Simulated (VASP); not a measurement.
Input of a VASP 6.6.1 run:

POSCAR

```
Li
1.0
   -1.7383950509      1.7383950509      1.7383950509
    1.7383950509     -1.7383950509      1.7383950509
    1.7383950509      1.7383950509     -1.7383950509
Li
1
Direct
    0.0000000000      0.0000000000      0.0000000000
```

Contents of INCAR.step1:

```
SYSTEM = Li
PREC = Accurate ; ENCUT = 830
ISMEAR = 0 ; SIGMA = 0.05
LREAL = .False. ; LASPH = .True.
NELM = 120 ; NBANDS = 8
GGA = PE ; ALGO = Normal
EDIFF = 1E-5 ; LWAVE = .True.
LCHARG = .False. ; GGA_COMPAT = .False.
```

The input INCAR.step2:

```
SYSTEM = Li
PREC = Accurate ; ENCUT = 830
EDIFF = 1E-6 ; ISMEAR = 0
SIGMA = 0.05 ; LREAL = .False.
LASPH = .True. ; NELM = 120
ALGO = Normal ; ISIF = 2
LWAVE = .False. ; LCHARG = .True.
METAGGA = R2SCAN ; LMIXTAU = .True.
LELF = .True. ; LVHAR = .True.
NBANDS = 8 ; ISTART = 1
GGA_COMPAT = .False.
```

File KPOINTS:

```
Automatic mesh
0
Gamma
  18 18 18
  0 0 0
```

Potentials or basis: VASP PAW PBE potentials, release 64 (Li_sv).

Command:

```console
$ cat potpaw_PBE.64/Li_sv/POTCAR > POTCAR
$ cp INCAR.step1 INCAR
$ mpirun -np 1 vasp_std > vasp.out
$ cp INCAR.step2 INCAR
$ mpirun -np 1 vasp_std > vasp.out
```

Task: Estimate the band gap on the k mesh.

Result: Zero (an odd number of electrons rules out a gap without spin polarisation).

Task: Predict the pressure.

Result: -0.1 GPa.

Caveat: the PAW data sets were made with another functional, which shifts forces and pressure a little.

The r2SCAN single point behind this took 4.2 min (wall time) on one MPI rank of Intel Xeon 8481C. The host was shared with other jobs, which can slow a run.
